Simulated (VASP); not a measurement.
Write the native input for VASP 6.6.1 that does the following.

| Item | Value |
| --- | --- |
| Task | single point |
| Functional | LDA |
| Potentials or basis | VASP PAW LDA potentials, release 64 (Si, C) |
| Cutoff | 520 eV |
| k mesh | 1 × 1 × 1, shifted |
| Occupations | fermi-dirac, width 0.01 eV |
| Spin | no spin polarisation |
| Dipole correction | no |
| Further INCAR settings | LREAL = Auto; ALGO = Normal; EDIFF = 1e-06; NBANDS = 83 |

The structure of Si16C15 (a cell with a defect) lies in POSCAR:

```
Si16C15
1.0
    6.1879230300      0.0000000600      0.0000000000
   -3.0939615600      5.3588985100      0.0000000000
    0.0000000000      0.0000000000     10.1287833600
Si C
16 15
Direct
    0.3455696000      0.1789957000      0.9377224100
    0.1587555200      0.3231578200      0.4396405000
   -0.0005132000     -0.0166314700      0.7066885000
    0.0011729900      0.0074635100      0.1885576300
    0.3389532400      0.6735610000      0.9340162100
    0.1608542500      0.8269571300      0.4393634000
   -0.0195003100      0.4728047200      0.6834892900
   -0.0016083300      0.5075371300      0.1849678300
    0.8373642800      0.1781916500      0.9395424700
    0.6587291000      0.3266054200      0.4349259500
    0.4947056300     -0.0114405300      0.6876161700
    0.4985675300      0.0019912500      0.1877665000
    0.8602940700      0.7073887300      0.9241968600
    0.6608284600      0.8254914100      0.4395491200
    0.5034661500      0.4764020300      0.6842686000
    0.5039804400      0.5074526600      0.1843610400
    0.3342582500      0.1565120900      0.7526190700
    0.1640434600      0.3397083200      0.2492201300
   -0.0097374000     -0.0177988200      0.5099235100
    0.0135169100      0.0242902400      0.0045787000
    0.3270544100      0.6547799300      0.7475544700
    0.1641702800      0.8384008300      0.2513312900
   -0.0085111200      0.4900063500      0.4990261100
    0.0047455900      0.5173709300     -0.0053561400
    0.8264020600      0.1511750300      0.7533012400
    0.6641493100      0.3368658600      0.2477323500
    0.4958668600     -0.0064604300      0.5007491200
    0.5035869300      0.0064267000      0.0014896900
    0.6665429300      0.8379522700      0.2513064400
    0.4909238900      0.4886316600      0.4984249000
    0.5164719200      0.5179927700     -0.0069290300
```

The input as run:

INCAR

```
SYSTEM = Si16C15
PREC = Accurate ; ENCUT = 520
EDIFF = 1E-6 ; ISMEAR = -1
SIGMA = 0.01 ; LREAL = Auto
LASPH = .True. ; NELM = 120
ALGO = Normal ; ISIF = 2
LWAVE = .False. ; LCHARG = .False.
GGA = CA ; NBANDS = 83
GGA_COMPAT = .False.
```

KPOINTS

```
Automatic mesh
0
Gamma
  1 1 1
  0.25 0.25 0.25
```

Potentials or basis: VASP PAW LDA potentials, release 64 (Si, C).

Command:

```bash
$ cat potpaw_LDA.64/Si/POTCAR potpaw_LDA.64/C/POTCAR > POTCAR
$ mpirun -np 1 vasp_std > vasp.out
```

It gave:

- Pressure: -8.6 GPa
- Largest force: 0.650 eV/Å
- Band gap on the k mesh: 0.12 eV

Caveat: the k points lie up to 0.59 Å⁻¹ apart.

Wall time 6.2 min on 1 thread of Intel Xeon 8481C, on a shared host, peak memory 0.38 GiB.
